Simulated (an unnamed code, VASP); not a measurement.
## Two plane-wave programs on CeO2

```
Ce O
1.0
     0.00000    2.74135    2.74135
     2.74135    0.00000    2.74135
     2.74135    2.74135    0.00000
Ce O
1 2
Cartesian
  0.0000 0.0000 0.0000
  1.3707 1.3707 1.3707
  4.1120 4.1120 4.1120
```

Alike in both runs: task single point; functional r2SCAN; k mesh 11 × 11 × 11; occupations fermi-dirac, width 0.1 eV; no spin polarisation.

|  | VASP | unnamed code |
| --- | --- | --- |
| version | VASP 6.6.1 | unnamed-code development build |
| potentials or method | VASP PAW PBE potentials, release 64 (Ce, O), cutoff 520 eV | plane waves, PAW datasets (generated hard set |
| valence electrons in the cell | 24 | 34 |

The unnamed code gave:

* gap on the k mesh at the Fermi level (eV): 2.14

Task: Estimate VASP's values.

Result: gap on the k mesh at the Fermi level (eV): 2.09.

VASP's potentials were made for PBE, not for r2SCAN. With one functional, cell and mesh, what is left measures potentials, basis and numerics. VASP's potentials hold 24 valence electrons a cell and the unnamed code's 34, so a difference there can come from the potentials and not from the codes. The unnamed code's warnings: stress scf threshold loose.

Neither program's run includes spin-orbit coupling.

Command: `mpirun -np 1 vasp_std > vasp.out`.
